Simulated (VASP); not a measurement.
# TiSe (Pm-3m) in VASP: further runs

TiSe is run at these levels: PBE; tasks: single point.

All numbers are computed with VASP 6.6.1; they aren't measurements. Logs are shortened: lines on timing, memory, paths and dates and some standing lists are left out, and cuts for length are marked.

## (1) The cell of the first run

It takes space group Pm-3m (No. 221, cubic). The conventional cell has a = 3.205 Å, b = 3.205 Å, c = 3.205 Å, α = 90.00°, β = 90.00°, γ = 90.00°. Within 3.7 Å of Ti (site symmetry m-3m) lie 8 Se at 2.78 Å and 6 Ti at 3.20 Å. Se (site symmetry m-3m) has 8 Ti at 2.78 Å and 6 Se at 3.20 Å within 3.7 Å.

The cell was generated, and may not be a known phase.

## (2) Single point, PBE, collinear spin

Contents of INCAR:

```
SYSTEM = TiSe
ALGO     = Normal         ! electronic algorithm
EDIFF    = 1E-7           ! SCF threshold, eV
ENCUT    = 520            ! plane-wave cutoff, eV
GGA      = PE             ! functional
ISIF     = 2              ! what is computed and relaxed
ISMEAR   = 0              ! smearing method
ISPIN    = 2              ! spin polarisation
LASPH    = .True.         ! aspherical terms in the spheres
LCHARG   = .False.        ! write CHGCAR
LMAXMIX  = 4              ! l up to which the mixer works
LORBIT   = 11             ! projections on sites
LREAL    = .False.        ! projectors in reciprocal space
LWAVE    = .False.        ! write WAVECAR
MAGMOM   = 1 0            ! initial moments
NBANDS   = 20             ! bands
NELM     = 150            ! most SCF steps
PREC     = Accurate       ! precision mode
SIGMA    = 0.1            ! smearing width, eV
```

Contents of KPOINTS:

```
k-points
0
Gamma
  6 6 6
  0 0 0
```

Contents of POSCAR:

```
TiSe
1.0
    3.2046198454      0.0000000000      0.0000000000
    0.0000000000      3.2046198454      0.0000000000
    0.0000000000      0.0000000000      3.2046198454
Ti Se
1 1
Direct
    0.0000000000      0.0000000000      0.0000000000
    0.5000000000      0.5000000000      0.5000000000
```

Potentials or basis: VASP PAW PBE potentials, release 64 (Ti_sv, Se).

Launch:

```bash
> cat potpaw_PBE.64/Ti_sv/POTCAR potpaw_PBE.64/Se/POTCAR > POTCAR
> mpirun -np 1 vasp_std > vasp.out
```

OUTCAR:

```text
SYSTEM = TiSe
   EDIFF = 1E-7
   ENCUT = 520
   GGA = PE
   ISIF = 2
   ISMEAR = 0
   ISPIN = 2
   LASPH = .True.
   LORBIT = 11
   LREAL = .False.
   NELM = 150
   PREC = Accurate

 ion  position               nearest neighbor table
   1  0.000  0.000  0.000-   2 2.78   2 2.78   2 2.78   2 2.78   2 2.78   2 2.78   2 2.78   2 2.78

   2  0.500  0.500  0.500-   1 2.78   1 2.78   1 2.78   1 2.78   1 2.78   1 2.78   1 2.78   1 2.78

  LATTYP: Found a simple cubic cell.
 ALAT       =     3.2046198454

  Lattice vectors:

 A1 = (   3.2046198454,   0.0000000000,   0.0000000000)
 A2 = (   0.0000000000,   3.2046198454,   0.0000000000)
 A3 = (   0.0000000000,   0.0000000000,   3.2046198454)

Analysis of symmetry for initial positions (statically):
=====================================================================
 Subroutine PRICEL returns:
 Original cell was already a primitive cell.

 Routine SETGRP: Setting up the symmetry group for a
 simple cubic supercell.

 Subroutine GETGRP returns: Found 48 space group operations
 (whereof 48 operations were pure point group operations)
 out of a pool of 48 trial point group operations.

The static configuration has the point symmetry O_h .

Analysis of symmetry for dynamics (positions and initial velocities):
=====================================================================
 Subroutine PRICEL returns:
 Original cell was already a primitive cell.

 Routine SETGRP: Setting up the symmetry group for a
 simple cubic supercell.

 Subroutine GETGRP returns: Found 48 space group operations
 (whereof 48 operations were pure point group operations)
 out of a pool of 48 trial point group operations.

The dynamic configuration has the point symmetry O_h .

Analysis of structural, dynamic, and magnetic symmetry:
=====================================================================
 Subroutine PRICEL returns:
 Original cell was already a primitive cell.

 Routine SETGRP: Setting up the symmetry group for a
 simple cubic supercell.

 Subroutine GETGRP returns: Found 48 space group operations
 (whereof 48 operations were pure point group operations)
 out of a pool of 48 trial point group operations.

The overall configuration has the point symmetry O_h .

 Subroutine INISYM returns: Found 48 space group operations
 (whereof 48 operations are pure point group operations),
 and found     1 'primitive' translations

----------------------------------------------------------------------------------------

                                     Primitive cell

  volume of cell :      32.9101

  direct lattice vectors                    reciprocal lattice vectors
     3.204619845  0.000000000  0.000000000     0.312049494  0.000000000  0.000000000
     0.000000000  3.204619845  0.000000000     0.000000000  0.312049494  0.000000000
     0.000000000  0.000000000  3.204619845     0.000000000  0.000000000  0.312049494

  length of vectors
     3.204619845  3.204619845  3.204619845     0.312049494  0.312049494  0.312049494

  position of ions in fractional coordinates (direct lattice)
     0.000000000  0.000000000  0.000000000
     0.500000000  0.500000000  0.500000000

  ion indices of the primitive-cell ions
   primitive index   ion index
                 1           1
                 2           2

----------------------------------------------------------------------------------------

 KPOINTS: k-points

Automatic generation of k-mesh.
 Grid dimensions read from file:
 generate k-points for:    6    6    6

 Generating k-lattice:

  Cartesian coordinates                     Fractional coordinates (reciprocal lattice)
     0.052008249  0.000000000  0.000000000     0.166666667  0.000000000  0.000000000
     0.000000000  0.052008249  0.000000000     0.000000000  0.166666667  0.000000000
     0.000000000  0.000000000  0.052008249     0.000000000  0.000000000  0.166666667

  Length of vectors
     0.052008249  0.052008249  0.052008249

  Shift w.r.t. Gamma in fractional coordinates (k-lattice)
     0.000000000  0.000000000  0.000000000

 Subroutine IBZKPT returns following result:
 ===========================================

 Found     20 irreducible k-points:

 Following reciprocal coordinates:
            Coordinates               Weight
  0.000000  0.000000  0.000000      1.000000
  0.166667  0.000000  0.000000      6.000000
  0.333333  0.000000  0.000000      6.000000
  0.500000  0.000000  0.000000      3.000000
  0.166667  0.166667  0.000000     12.000000
  0.333333  0.166667  0.000000     24.000000
[... 12 lines left out ...]
  0.500000  0.500000  0.333333      6.000000
  0.500000  0.500000  0.500000      1.000000
   k-points           NKPTS =     20   k-points in BZ     NKDIM =     20   number of bands    NBANDS=     20
   number of dos      NEDOS =    301   number of ions     NIONS =      2
   total plane-waves  NPLWV =  13824
   dimension x,y,z NGX =    24 NGY =   24 NGZ =   24
   dimension x,y,z NGXF=    48 NGYF=   48 NGZF=   48
   ions per type =               1   1
   NGX,Y,Z   is equivalent  to a cutoff of  12.45, 12.45, 12.45 a.u.
   NGXF,Y,Z  is equivalent  to a cutoff of  24.90, 24.90, 24.90 a.u.
 SYSTEM =  TiSe
   PREC   = accura    normal or accurate (medium, high low for compatibility)
   ISTART =      0    job   : 0-new  1-cont  2-samecut
   ICHARG =      2    charge: 1-file 2-atom 10-const
   ISPIN  =      2    spin polarized calculation?
   LNONCOLLINEAR =      F non collinear calculations
   LSORBIT =      F    spin-orbit coupling
   LASPH  =      T    aspherical Exc in radial PAW
   ENCUT  =  520.0 eV  38.22 Ry    6.18 a.u.   5.96  5.96  5.96*2*pi/ulx,y,z
   NELM   =    150;   NELMIN=  2; NELMDL= -5     # of ELM steps
   EDIFF  = 0.1E-06   stopping-criterion for ELM
   LREAL  =      F    real-space projection
   EDIFFG = 0.1E-05   stopping-criterion for IOM
   NSW    =      0    number of steps for IOM
   IBRION =     -1    ionic relax: 0-MD 1-quasi-New 2-CG
   NFREE  =      0    steps in history (QN), initial steepest desc. (CG)
   ISIF   =      2    stress and relaxation
   ISYM   =      2    0-nonsym 1-usesym 2-fastsym
   POTIM  = 0.5000    time-step for ionic-motion
   TEBEG  =    0.0;   TEEND  =   0.0 temperature during run
   PSTRESS=    0.0 pullay stress
   NELECT =      18.0000    total number of electrons
   NUPDOWN=      -1.0000    fix difference up-down
   EMIN   =  10.00;   EMAX   =-10.00  energy-range for DOS
   EFERMI =   0.00;   METHOD = LEGACY
   ISMEAR =     0;   SIGMA  =   0.10  broadening in eV -4-tet -1-fermi 0-gaus
   EFERMI_NEDOS =   21; number of points for ismear=-14 and -15
   IALGO  =     38    algorithm
   IMIX   =      4    mixing-type and parameters
     AMIX     =   0.40;   BMIX     =  1.00
     AMIX_MAG =   1.60;   BMIX_MAG =  1.00
  volume/ion in A,a.u.               =      16.46       111.04
  Fermi-wavevector in a.u.,A,eV,Ry     =   1.338821  2.530005 24.387646  1.792441
  Thomas-Fermi vector in A             =   2.467261
   LORBIT       =     11    0 simple, 1 ext, 2 COOP (PROOUT), +10 PAW based schemes
   GGA     = PE    functional components
   LHFCALC =     F    Hartree Fock is set to
   AEXX    =    0.0000 exact exchange contribution
   IVDW    =     0    specifies the selected vdW correction
   LEPSILON=     F    determine dielectric tensor
   LRPA    =     F    only Hartree local field effects (RPA)
 spin polarized calculation
 Gauss-broadening in eV      SIGMA  =   0.10
  energy-cutoff  :      520.00
  volume of cell :       32.91
 maximum number of plane-waves:       912
 NGX is ok and might be reduce to    24
   NGX = 11   NGY = 11   NGZ = 11

 number of electron      17.9999993 magnetization      -0.0000222

 number of electron      17.9999993 magnetization       0.0000062

 Free energy of the ion-electron system (eV)
  ---------------------------------------------------
  ext. energy  EPLUGINS =         0.00000000
  ---------------------------------------------------
  free energy    TOTEN  =       -13.01823335 eV

  energy without entropy =      -13.01187387  energy(sigma->0) =      -13.01505361

 E-fermi :   9.4030     XC(G=0): -11.6229

 val. band max:        9.3608850256   @ k =   0.5000   0.3333   0.3333
 cond. band min:       9.4476249085   @ k =   0.5000   0.5000   0.0000
 fundamental gap:      0.0867398828
 Fermi energy:         9.4029507790

 spin component 1

 k-point     1 :       0.0000    0.0000    0.0000
  band No.  band energies     occupation
      1     -48.2071      1.00000
      2     -24.4157      1.00000
      3     -24.4157      1.00000
      4     -24.4157      1.00000
      5      -6.7058      1.00000
      6       7.3773      1.00000
[... 12 lines left out ...]
     19      25.7967      0.00000
     20      26.1845      0.00000
[... 415 lines left out ...]
 k-point    20 :       0.5000    0.5000    0.5000
  band No.  band energies     occupation
      1     -48.1681      1.00000
      2     -24.5279      1.00000
      3     -24.5279      1.00000
      4     -24.5279      1.00000
      5      -3.1672      1.00000
      6       2.9521      1.00000
[... 12 lines left out ...]
     19      30.4898      0.00000
     20      30.4958      0.00000
 Fermi energy:         9.4029507790

 spin component 2

 k-point     1 :       0.0000    0.0000    0.0000
  band No.  band energies     occupation
      1     -48.2071      1.00000
      2     -24.4157      1.00000
      3     -24.4157      1.00000
      4     -24.4157      1.00000
      5      -6.7058      1.00000
      6       7.3773      1.00000
[... 12 lines left out ...]
     19      25.7967      0.00000
     20      26.1846      0.00000
[... 415 lines left out ...]
 k-point    20 :       0.5000    0.5000    0.5000
  band No.  band energies     occupation
      1     -48.1681      1.00000
      2     -24.5279      1.00000
      3     -24.5279      1.00000
      4     -24.5279      1.00000
      5      -3.1672      1.00000
      6       2.9521      1.00000
[... 12 lines left out ...]
     19      30.4848      0.00000
     20      30.4982      0.00000

------------------------ aborting loop because EDIFF is reached ----------------------------------------

  FORCE on cell =-STRESS in cart. coord.  units (eV):
  Direction    XX          YY          ZZ          XY          YZ          ZX
  --------------------------------------------------------------------------------------
  -------------------------------------------------------------------------------------
  Total        0.0312234      0.0312234      0.0312234      0.0000000      0.0000000     -0.0000000
  in kB        1.5200618      1.5200618      1.5200618      0.0000000      0.0000000     -0.0000000
  external PRESSURE =       1.5200618 kB  Pullay stress =       0.0000000 kB

 VOLUME and BASIS-vectors are now :
 -----------------------------------------------------------------------------
  energy-cutoff  :      520.00
  volume of cell :       32.91
      direct lattice vectors                 reciprocal lattice vectors
     3.204619845  0.000000000  0.000000000     0.312049494  0.000000000  0.000000000
     0.000000000  3.204619845  0.000000000     0.000000000  0.312049494  0.000000000
     0.000000000  0.000000000  3.204619845     0.000000000  0.000000000  0.312049494

 POSITION                                       TOTAL-FORCE (eV/Angst)
 -----------------------------------------------------------------------------------
      0.00000      0.00000      0.00000         0.000000      0.000000      0.000000
      1.60231      1.60231      1.60231         0.000000      0.000000      0.000000
 -----------------------------------------------------------------------------------
    total drift:                                0.000000      0.000000      0.000000

  FREE ENERGIE OF THE ION-ELECTRON SYSTEM (eV)
  ---------------------------------------------------
  free  energy   TOTEN  =       -13.0182333472 eV

  energy  without entropy=      -13.0118738679  energy(sigma->0) =      -13.01505361

 total charge

# of ion       s       p       d       tot
------------------------------------------
    1        2.147   6.077   1.971  10.195
    2        1.451   2.396   0.069   3.917
--------------------------------------------------
tot          3.598   8.473   2.041  14.112

 magnetization (x)

# of ion       s       p       d       tot
------------------------------------------
    1       -0.000   0.000   0.000   0.000
    2       -0.000   0.000  -0.000  -0.000
--------------------------------------------------
tot         -0.000   0.000   0.000   0.000
```

It took 41 s on 1 thread of Intel Xeon 8259CL, shared host; peak memory 0.16 GiB.

What came out:

```
Free energy                                           : -13.0182 eV
Pressure                                              : 0.2 GPa
Band gap on the k mesh                                : zero (filled and empty bands overlap)
Net moment                                            : 0.00 μB per cell
Valence electrons inside the program's atomic spheres : Ti 10.20; Se 3.92
```

Levels at points of the mesh, in eV from the Fermi level:
Spin up:
| k point | band 7 | band 8 | band 9 | band 10 | band 11 | band 12 |
| --- | --- | --- | --- | --- | --- | --- |
| (0.00, 0.00, 0.00) | -2.03 | -1.89 | -1.89 | -1.89 | 1.10 | 1.10 |
| (0.50, 0.00, 0.00) | -2.73 | -2.73 | -1.19 | 1.29 | 1.80 | 3.36 |
| (0.50, 0.50, 0.00) | -6.19 | -2.08 | -0.26 | 0.04 | 0.04 | 0.74 |
| (0.50, 0.50, 0.50) | -6.45 | -6.45 | 2.02 | 2.02 | 2.18 | 2.18 |
Spin down:
```csv
k point,band 7,band 8,band 9,band 10,band 11,band 12
"(0.00, 0.00, 0.00)",-2.03,-1.89,-1.89,-1.89,1.10,1.10
"(0.50, 0.00, 0.00)",-2.73,-2.73,-1.19,1.29,1.80,3.36
"(0.50, 0.50, 0.00)",-6.19,-2.08,-0.26,0.04,0.04,0.74
"(0.50, 0.50, 0.50)",-6.45,-6.45,2.02,2.02,2.18,2.18
```

## (3) Single point, PBE, collinear spin

This run uses another cell than the first one, of 17.99 Å³/atom.

INCAR: that of step 2 with these lines changed.

```diff
@@ -2,3 +2,3 @@
 ALGO     = Normal         ! electronic algorithm
-EDIFF    = 1E-7           ! SCF threshold, eV
+EDIFF    = 1E-6           ! SCF threshold, eV
 ENCUT    = 520            ! plane-wave cutoff, eV
@@ -9,3 +9,4 @@
 LASPH    = .True.         ! aspherical terms in the spheres
-LCHARG   = .False.        ! write CHGCAR
+LCHARG   = .True.         ! write CHGCAR
+LELF     = .True.         ! ELF
 LMAXMIX  = 4              ! l up to which the mixer works
@@ -13,2 +14,3 @@
 LREAL    = .False.        ! projectors in reciprocal space
+LVHAR    = .True.       
 LWAVE    = .False.        ! write WAVECAR
```

KPOINTS is that of step 2.

Contents of POSCAR:

```
TiSe
1.0
    3.3014765500      0.0000000000      0.0000000000
    0.0000000000      3.3014765500      0.0000000000
    0.0000000000      0.0000000000      3.3014765500
Ti Se
1 1
Direct
    0.0000000000      0.0000000000      0.0000000000
    0.5000000000      0.5000000000      0.5000000000
```

Potentials or basis: VASP PAW PBE potentials, release 64 (Ti_sv, Se).

Launch:

```bash
> cat potpaw_PBE.64/Ti_sv/POTCAR potpaw_PBE.64/Se/POTCAR > POTCAR
> mpirun -np 1 vasp_std > vasp.out
```

Wall time 57 s (1 thread of Intel Xeon 8259CL, shared host); peak memory 0.18 GiB.

It converged, with:

```
Free energy                                           : -12.9325 eV
Pressure                                              : -8.4 GPa
Band gap on the k mesh                                : zero (filled and empty bands overlap)
Net moment                                            : 0.00 μB per cell
Valence electrons inside the program's atomic spheres : Ti 10.11; Se 3.86
```

Levels at points of the mesh, in eV from the Fermi level:
Spin up:
```tsv
k point	band 5	band 6	band 7	band 8	band 9	band 10	band 11	band 12	band 13	band 14
(0.00, 0.00, 0.00)	-15.53	-1.89	-1.89	-1.89	-1.76	-1.76	0.96	0.96	0.96	1.91
(0.50, 0.00, 0.00)	-14.31	-7.59	-2.57	-2.57	-1.05	1.12	1.53	2.87	2.87	4.38
(0.50, 0.50, 0.00)	-13.63	-5.79	-5.79	-1.88	-0.43	0.06	0.06	0.51	1.68	3.43
(0.50, 0.50, 0.50)	-12.55	-5.92	-5.92	-5.92	1.73	1.73	2.11	2.11	2.11	2.99
```
Spin down:
| k point | band 5 | band 6 | band 7 | band 8 | band 9 | band 10 | band 11 | band 12 | band 13 | band 14 |
| --- | --- | --- | --- | --- | --- | --- | --- | --- | --- | --- |
| (0.00, 0.00, 0.00) | -15.53 | -1.89 | -1.89 | -1.89 | -1.76 | -1.76 | 0.96 | 0.96 | 0.96 | 1.91 |
| (0.50, 0.00, 0.00) | -14.31 | -7.59 | -2.57 | -2.57 | -1.05 | 1.12 | 1.53 | 2.87 | 2.87 | 4.38 |
| (0.50, 0.50, 0.00) | -13.63 | -5.79 | -5.79 | -1.88 | -0.43 | 0.06 | 0.06 | 0.51 | 1.68 | 3.43 |
| (0.50, 0.50, 0.50) | -12.55 | -5.92 | -5.92 | -5.92 | 1.73 | 1.73 | 2.11 | 2.11 | 2.11 | 2.99 |

Caveat: the cell stands under tension.

The gap in the log of VASP goes by the Fermi energy; the results here count the filled bands.